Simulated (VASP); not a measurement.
Nb: single point with PBEsol

Nb:

```
Nb
1.0
    -1.63706    1.63706    1.63706
     1.63706   -1.63706    1.63706
     1.63706    1.63706   -1.63706
Nb
1
Cartesian
  0.0000 0.0000 0.0000
```

```yaml
Program: VASP 6.6.1
Task: single point
Functional: PBEsol
Potentials_or_basis: VASP PAW PBE potentials, release 64 (Nb_sv)
Cutoff: 500 eV
k_mesh: 16 × 16 × 16
Occupations: fermi-dirac, width 0.15 eV
Spin: no spin polarisation
```

| Property | Result |
| --- | --- |
| Pressure | -0.4 GPa |
| Band gap on the k mesh | zero (an odd number of electrons rules out a gap without spin polarisation) |

Levels at points of the mesh, in eV from the Fermi level:
| k point | band 3 | band 4 | band 5 | band 6 | band 7 | band 8 | band 9 | band 10 |
| --- | --- | --- | --- | --- | --- | --- | --- | --- |
| (0.00, 0.00, 0.00) | -29.52 | -29.52 | -6.06 | 0.32 | 0.32 | 0.32 | 3.32 | 3.32 |
| (0.50, 0.00, 0.00) | -29.99 | -29.54 | -3.89 | -1.78 | 2.37 | 3.37 | 4.08 | 6.60 |
| (0.50, 0.50, 0.50) | -30.54 | -30.54 | -3.93 | -3.93 | 5.79 | 5.79 | 5.79 | 9.24 |

It took 17 s on 1 thread of Intel Xeon 8481C, on a shared host, peak memory 0.16 GiB.

Caveat: the PAW data sets were made with another functional, which shifts forces and pressure a little.
